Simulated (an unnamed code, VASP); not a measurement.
**Sn: VASP beside the unnamed code**

```
Sn
1.0
     1.85083   -2.65328    0.00000
     1.85083    2.65328    0.00000
     0.00000    0.00000    5.57615
Sn
2
Direct
  0.25000 0.75000 0.74999
  0.75000 0.25000 0.25001
```

Alike in both runs: functional PBE; k mesh 6 × 6 × 4; occupations gaussian, width 0.1 eV; no spin polarisation.

The unnamed code relaxed the structure, and its values are those at the end. VASP's run is a single point on that final structure, the one shown.

```csv
,VASP,unnamed code
version,VASP 6.6.1,unnamed code
potentials or method,"VASP PAW PBE potentials, release 64 (Sn_d)","scalar-relativistic, plane waves, PAW"
plane-wave cutoff (eV),520,420
valence electrons in the cell,28,28
```

|  | VASP | unnamed code | unnamed code less VASP |
| --- | --- | --- | --- |
| gap on the k mesh at the Fermi level (eV) | none | none | - |
| pressure (GPa) | -0.1 | 0.0 | +0.07 |

A gap of «none» marks a metal or a gap that the smearing closes. The functional is the same, so the differences come from potentials, cutoffs and numerics.

How long it took:

|  | VASP | unnamed code |
| --- | --- | --- |
| wall time | not given | 57 s |
| run on | 1 core | 1 thread |
| processor | Intel Xeon Platinum 8488C (Sapphire Rapids) | Intel Xeon at 2.5 GHz (Skylake/Cascade Lake) |
| launch command | `mpirun -np 1 vasp_std > vasp.out` | `dft run input.yaml --threads 1 --pin off --max-ram 2560MiB --backend cpu --events-out ev --progress --plain --runs-dir out` |

Each time is that of a single run on a host shared with other jobs, which can slow it. The unnamed code's time covers its whole relaxation, of 12 steps. The unnamed code was a development build.
